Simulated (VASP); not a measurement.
# I (I4/mmm) in VASP: a series of runs

Runs on I. Level: LDA. Tasks: single point.

All numbers are computed with VASP 6.6.1; they aren't measurements. Logs are shortened: lines on timing, memory, paths and dates and some standing lists are left out, and cuts for length are marked.

## (1) The cell of the first run

It takes space group I4/mmm (No. 139, tetragonal). Conventional cell: a = 3.267 Å, b = 3.267 Å, c = 8.614 Å, α = 90.00°, β = 90.00°, γ = 90.00°. I (site symmetry 4/mmm) has 4 I at 3.27 Å within 4.3 Å.

## (2) Single point, LDA

Input file INCAR:

```
SYSTEM = I
PREC = Accurate
ENCUT = 500
EDIFF = 1E-6
ISMEAR = 1
SIGMA = 0.1
LREAL = .False.
LASPH = .True.
NELM = 120
ALGO = Normal
ISIF = 2
LWAVE = .False.
LCHARG = .True.
LELF = .True.
LVHAR = .True.
NBANDS = 10
GGA_COMPAT = .False.
```

Input file KPOINTS:

```
Automatic mesh
0
Gamma
  12 12 12
  0 0 0
```

Input file POSCAR:

```
I
1.0
   -1.6334754970      1.6334754970      4.3070385879
    1.6334754970     -1.6334754970      4.3070385879
    1.6334754970      1.6334754970     -4.3070385879
I
1
Direct
    0.0000000000      0.0000000000      0.0000000000
```

Potentials or basis: VASP PAW LDA potentials, release 64 (I).

On the command line:

```
cat potpaw_LDA.64/I/POTCAR > POTCAR
mpirun -np 1 vasp_std > vasp.out
```

OUTCAR:

```text
SYSTEM = I
   PREC = Accurate
   ENCUT = 500
   EDIFF = 1E-6
   ISMEAR = 1
   LREAL = .False.
   LASPH = .True.
   NELM = 120
   ISIF = 2

 ion  position               nearest neighbor table
   1  0.000  0.000  0.000-

  LATTYP: Found a body centered tetragonal cell.
 ALAT       =     3.2669509940
 C/A-ratio  =     2.6367329022

  Lattice vectors:

 A1 = (  -1.6334754970,   1.6334754970,   4.3070385879)
 A2 = (   1.6334754970,  -1.6334754970,   4.3070385879)
 A3 = (   1.6334754970,   1.6334754970,  -4.3070385879)

Analysis of symmetry for initial positions (statically):
=====================================================================
 Subroutine PRICEL returns:
 Original cell was already a primitive cell.

 Routine SETGRP: Setting up the symmetry group for a
 body centered tetragonal supercell.

 Subroutine GETGRP returns: Found 16 space group operations
 (whereof 16 operations were pure point group operations)
 out of a pool of 16 trial point group operations.

The static configuration has the point symmetry D_4h.

Analysis of symmetry for dynamics (positions and initial velocities):
=====================================================================
 Subroutine PRICEL returns:
 Original cell was already a primitive cell.

 Routine SETGRP: Setting up the symmetry group for a
 body centered tetragonal supercell.

 Subroutine GETGRP returns: Found 16 space group operations
 (whereof 16 operations were pure point group operations)
 out of a pool of 16 trial point group operations.

The dynamic configuration has the point symmetry D_4h.

 Subroutine INISYM returns: Found 16 space group operations
 (whereof 16 operations are pure point group operations),
 and found     1 'primitive' translations

----------------------------------------------------------------------------------------

                                     Primitive cell

  volume of cell :      45.9689

  direct lattice vectors                    reciprocal lattice vectors
    -1.633475497  1.633475497  4.307038588     0.000000000  0.306095807  0.116089046
     1.633475497 -1.633475497  4.307038588     0.306095807  0.000000000  0.116089046
     1.633475497  1.633475497 -4.307038588     0.306095807  0.306095807  0.000000000

  length of vectors
     4.887439595  4.887439595  4.887439595     0.327370294  0.327370294  0.432884841

  position of ions in fractional coordinates (direct lattice)
     0.000000000  0.000000000  0.000000000

  ion indices of the primitive-cell ions
   primitive index   ion index
                 1           1

----------------------------------------------------------------------------------------

 KPOINTS: Automatic mesh

Automatic generation of k-mesh.
 Grid dimensions read from file:
 generate k-points for:   12   12   12

 Generating k-lattice:

  Cartesian coordinates                     Fractional coordinates (reciprocal lattice)
     0.000000000  0.025507984  0.009674087     0.083333333  0.000000000  0.000000000
     0.025507984  0.000000000  0.009674087     0.000000000  0.083333333  0.000000000
     0.025507984  0.025507984  0.000000000     0.000000000  0.000000000  0.083333333

  Length of vectors
     0.027280858  0.027280858  0.036073737

  Shift w.r.t. Gamma in fractional coordinates (k-lattice)
     0.000000000  0.000000000  0.000000000

 Subroutine IBZKPT returns following result:
 ===========================================

 Found    163 irreducible k-points:

 Following reciprocal coordinates:
            Coordinates               Weight
  0.000000  0.000000  0.000000      1.000000
  0.083333 -0.000000  0.000000      8.000000
  0.166667 -0.000000  0.000000      8.000000
  0.250000 -0.000000  0.000000      8.000000
  0.333333 -0.000000  0.000000      8.000000
  0.416667 -0.000000  0.000000      8.000000
[... 16 lines left out ...]
  0.500000  0.166667  0.000000     16.000000
 -0.416667  0.166667 -0.000000     16.000000
 [... further k-points ...]
   k-points           NKPTS =    163   k-points in BZ     NKDIM =    163   number of bands    NBANDS=     10
   number of dos      NEDOS =    301   number of ions     NIONS =      1
   total plane-waves  NPLWV =  46656
   dimension x,y,z NGX =    36 NGY =   36 NGZ =   36
   dimension x,y,z NGXF=    72 NGYF=   72 NGZF=   72
   ions per type =               1
   NGX,Y,Z   is equivalent  to a cutoff of  12.25, 12.25, 12.25 a.u.
   NGXF,Y,Z  is equivalent  to a cutoff of  24.49, 24.49, 24.49 a.u.
 SYSTEM =  I
   PREC   = accura    normal or accurate (medium, high low for compatibility)
   ISTART =      0    job   : 0-new  1-cont  2-samecut
   ICHARG =      2    charge: 1-file 2-atom 10-const
   ISPIN  =      1    spin polarized calculation?
   LNONCOLLINEAR =      F non collinear calculations
   LSORBIT =      F    spin-orbit coupling
   LASPH  =      T    aspherical Exc in radial PAW
   ENCUT  =  500.0 eV  36.75 Ry    6.06 a.u.   8.91  8.91  8.91*2*pi/ulx,y,z
   NELM   =    120;   NELMIN=  2; NELMDL= -5     # of ELM steps
   EDIFF  = 0.1E-05   stopping-criterion for ELM
   LREAL  =      F    real-space projection
[... 7 lines left out ...]
   TEBEG  =    0.0;   TEEND  =   0.0 temperature during run
   PSTRESS=    0.0 pullay stress
   NELECT =       7.0000    total number of electrons
   NUPDOWN=      -1.0000    fix difference up-down
   EMIN   =  10.00;   EMAX   =-10.00  energy-range for DOS
   EFERMI =   0.00;   METHOD = LEGACY
   ISMEAR =     1;   SIGMA  =   0.10  broadening in eV -4-tet -1-fermi 0-gaus
   EFERMI_NEDOS =   21; number of points for ismear=-14 and -15
   IALGO  =     38    algorithm
   IMIX   =      4    mixing-type and parameters
     AMIX     =   0.40;   BMIX     =  1.00
     AMIX_MAG =   1.60;   BMIX_MAG =  1.00
  volume/ion in A,a.u.               =      45.97       310.21
  Fermi-wavevector in a.u.,A,eV,Ry     =   0.874218  1.652032 10.398338  0.764256
  Thomas-Fermi vector in A             =   1.993718
   LORBIT       =      0    0 simple, 1 ext, 2 COOP (PROOUT), +10 PAW based schemes
   GGA     = CA    functional components
   LHFCALC =     F    Hartree Fock is set to
   AEXX    =    0.0000 exact exchange contribution
   IVDW    =     0    specifies the selected vdW correction
   LEPSILON=     F    determine dielectric tensor
   LRPA    =     F    only Hartree local field effects (RPA)
 non-spin polarized calculation
 Methfessel and Paxton  Order N= 1 SIGMA  =   0.10
  energy-cutoff  :      500.00
  volume of cell :       45.97
 maximum number of plane-waves:      1188
   NGX = 17   NGY = 17   NGZ = 17

 number of electron       7.0000000 magnetization

 Free energy of the ion-electron system (eV)
  ---------------------------------------------------
  ext. energy  EPLUGINS =         0.00000000
  ---------------------------------------------------
  free energy    TOTEN  =        -1.88133823 eV

  energy without entropy =       -1.88237134  energy(sigma->0) =       -1.88168260

 E-fermi :   2.1331     XC(G=0):  -8.0217

 val. band max:        1.9946186261   @ k =  -0.3333   0.3333   0.1667
 cond. band min:       2.1891547567   @ k =  -0.4167   0.5000   0.4167
 fundamental gap:      0.1945361306
 Fermi energy:         2.1330586611

 k-point     1 :       0.0000    0.0000    0.0000
  band No.  band energies     occupation
      1     -11.4498      2.00000
      2      -0.0164      2.00000
      3       2.9137     -0.00000
      4       2.9137     -0.00000
      5       6.1375      0.00000
      6       9.5606      0.00000
      7       9.9722      0.00000
      8      14.3833      0.00000
      9      14.5676      0.00000
     10      14.5676      0.00000

 k-point     2 :       0.0833   -0.0000    0.0000
  band No.  band energies     occupation
      1     -11.3834      2.00000
      2       0.0072      2.00000
      3       2.2846     -0.05392
      4       2.9636     -0.00000
      5       6.3302      0.00000
      6       9.7842      0.00000
      7      10.5727      0.00000
      8      12.7127      0.00000
      9      14.6677      0.00000
     10      15.0390      0.00000

 k-point     3 :       0.1667   -0.0000    0.0000
  band No.  band energies     occupation
      1     -11.1922      2.00000
      2       0.0740      2.00000
      3       0.9679      2.00000
      4       3.1047     -0.00000
      5       6.8036      0.00000
      6      10.0163      0.00000
      7      11.0478      0.00000
      8      12.3375      0.00000
      9      14.9609      0.00000
     10      15.3925      0.00000

 k-point     4 :       0.2500   -0.0000    0.0000
  band No.  band energies     occupation
      1     -10.9031      2.00000
      2      -0.4651      2.00000
      3       0.2254      2.00000
      4       3.3095     -0.00000
      5       7.3885      0.00000
      6       9.8270      0.00000
      7      10.3767      0.00000
      8      14.3575      0.00000
      9      15.3532      0.00000
     10      15.8239      0.00000

 k-point     5 :       0.3333   -0.0000    0.0000
  band No.  band energies     occupation
      1     -10.5717      2.00000
      2      -1.6542      2.00000
      3       0.3602      2.00000
      4       3.5309     -0.00000
      5       7.5258      0.00000
      6       9.6756      0.00000
      7      10.7960      0.00000
      8      14.6496      0.00000
      9      15.0321      0.00000
     10      15.9717      0.00000

 k-point     6 :       0.4167   -0.0000    0.0000
  band No.  band energies     occupation
      1     -10.2918      2.00000
      2      -2.4752      2.00000
      3       0.4860      2.00000
      4       3.7056     -0.00000
      5       7.1382      0.00000
      6      10.6414      0.00000
      7      11.2435      0.00000
      8      13.9629      0.00000
      9      13.9979      0.00000
     10      14.8146      0.00000

 k-point     7 :       0.5000   -0.0000    0.0000
  band No.  band energies     occupation
      1     -10.1788      2.00000
      2      -2.7718      2.00000
      3       0.5375      2.00000
      4       3.7726     -0.00000
      5       6.9480      0.00000
      6      11.4554      0.00000
      7      11.6276      0.00000
      8      12.8713      0.00000
      9      13.7690      0.00000
     10      14.3380      0.00000

 k-point     8 :       0.0833    0.0833    0.0000
  band No.  band energies     occupation
      1     -11.3136      2.00000
      2      -0.0246      2.00000
      3       2.3245     -0.02087
      4       2.3475     -0.00976
      5       6.6320      0.00000
      6      10.3997      0.00000
      7      10.7265      0.00000
      8      12.7061      0.00000
      9      13.1436      0.00000
     10      16.8625      0.00000

 k-point     9 :       0.1667    0.0833    0.0000
  band No.  band energies     occupation
      1     -11.1196      2.00000
      2       0.0045      2.00000
      3       1.0240      2.00000
      4       2.4854     -0.00001
      5       7.1690      0.00000
      6      10.7039      0.00000
      7      11.2592      0.00000
      8      12.3688      0.00000
      9      13.3251      0.00000
     10      15.9204      0.00000
[... 118 lines left out ...]
 k-point    19 :       0.1667    0.1667    0.0000
  band No.  band energies     occupation
      1     -10.9243      2.00000
      2       0.0212      2.00000
      3       1.1818      2.00000
      4       1.1850      2.00000
      5       7.7112      0.00000
      6      11.4519      0.00000
      7      11.7902      0.00000
      8      12.4696      0.00000
      9      12.4741      0.00000
     10      14.7014      0.00000

 k-point    20 :       0.2500    0.1667    0.0000
  band No.  band energies     occupation
      1     -10.6343      2.00000
      2      -0.2787      2.00000
      3       0.2121      2.00000
      4       1.4192      2.00000
      5       8.1622      0.00000
      6      10.7192      0.00000
      7      11.6937      0.00000
      8      12.7157      0.00000
      9      13.3283      0.00000
     10      15.1140      0.00000

 k-point    21 :       0.3333    0.1667    0.0000
  band No.  band energies     occupation
      1     -10.3063      2.00000
      2      -1.4349      2.00000
      3       0.3737      2.00000
      4       1.6829      2.00000
      5       8.0428      0.00000
      6      10.5080      0.00000
      7      11.3978      0.00000
      8      13.3463      0.00000
      9      13.5146      0.00000
     10      15.1711      0.00000

 k-point    22 :       0.4167    0.1667    0.0000
  band No.  band energies     occupation
      1     -10.0344      2.00000
      2      -2.2426      2.00000
      3       0.5917      2.00000
      4       1.9013      2.00503
      5       7.6201      0.00000
      6      10.1199      0.00000
      7      11.9861      0.00000
      8      13.1521      0.00000
      9      13.9081      0.00000
     10      14.5647      0.00000

 k-point    23 :       0.5000    0.1667    0.0000
  band No.  band energies     occupation
      1      -9.9323      2.00000
      2      -2.5256      2.00000
      3       0.7615      2.00000
      4       1.9936      2.06393
      5       7.4250      0.00000
      6       9.8246      0.00000
      7      11.4722      0.00000
      8      13.3590      0.00000
      9      13.9563      0.00000
     10      14.8772      0.00000

 k-point    24 :      -0.4167    0.1667   -0.0000
  band No.  band energies     occupation
      1     -10.0539      2.00000
      2      -2.2189      2.00000
      3       0.8154      2.00000
      4       1.9181      2.00956
      5       7.6171      0.00000
      6       9.5153      0.00000
      7      10.7734      0.00000
      8      13.1597      0.00000
      9      13.7985      0.00000
     10      15.9201      0.00000

 [... further k-points ...]

------------------------ aborting loop because EDIFF is reached ----------------------------------------

  FORCE on cell =-STRESS in cart. coord.  units (eV):
  Direction    XX          YY          ZZ          XY          YZ          ZX
  --------------------------------------------------------------------------------------
  -------------------------------------------------------------------------------------
  Total       -1.0096840     -1.0096840     -0.3028880      0.0000000      0.0000000      0.0000000
  in kB      -35.1910375    -35.1910375    -10.5567124      0.0000000      0.0000000      0.0000000
  external PRESSURE =     -26.9795958 kB  Pullay stress =       0.0000000 kB

 VOLUME and BASIS-vectors are now :
 -----------------------------------------------------------------------------
  energy-cutoff  :      500.00
  volume of cell :       45.97
      direct lattice vectors                 reciprocal lattice vectors
    -1.633475497  1.633475497  4.307038588     0.000000000  0.306095807  0.116089046
     1.633475497 -1.633475497  4.307038588     0.306095807  0.000000000  0.116089046
     1.633475497  1.633475497 -4.307038588     0.306095807  0.306095807  0.000000000

 POSITION                                       TOTAL-FORCE (eV/Angst)
 -----------------------------------------------------------------------------------
      0.00000      0.00000      0.00000         0.000000      0.000000     -0.000000
 -----------------------------------------------------------------------------------
    total drift:                               -0.000000      0.000000      0.000000

  FREE ENERGIE OF THE ION-ELECTRON SYSTEM (eV)
  ---------------------------------------------------
  free  energy   TOTEN  =        -1.8813382343 eV

  energy  without entropy=       -1.8823713445  energy(sigma->0) =       -1.88168260
```

Wall time 76 s (1 thread of Intel Xeon 8481C, shared host); peak memory 0.21 GiB.

What came out:

```yaml
Free_energy: -1.8813 eV
Pressure: -2.7 GPa
Band_gap_on_the_k_mesh: zero (an odd number of electrons rules out a gap without spin polarisation)
```

Caveat: spin-orbit coupling is left out, which moves the levels of the heavy elements; an odd number of electrons without spin polarisation forces a metal; a magnetic or distorted state may lie lower.

[end of part 1 of 2]

The gap in the log of VASP goes by the Fermi energy; the results here count the filled bands.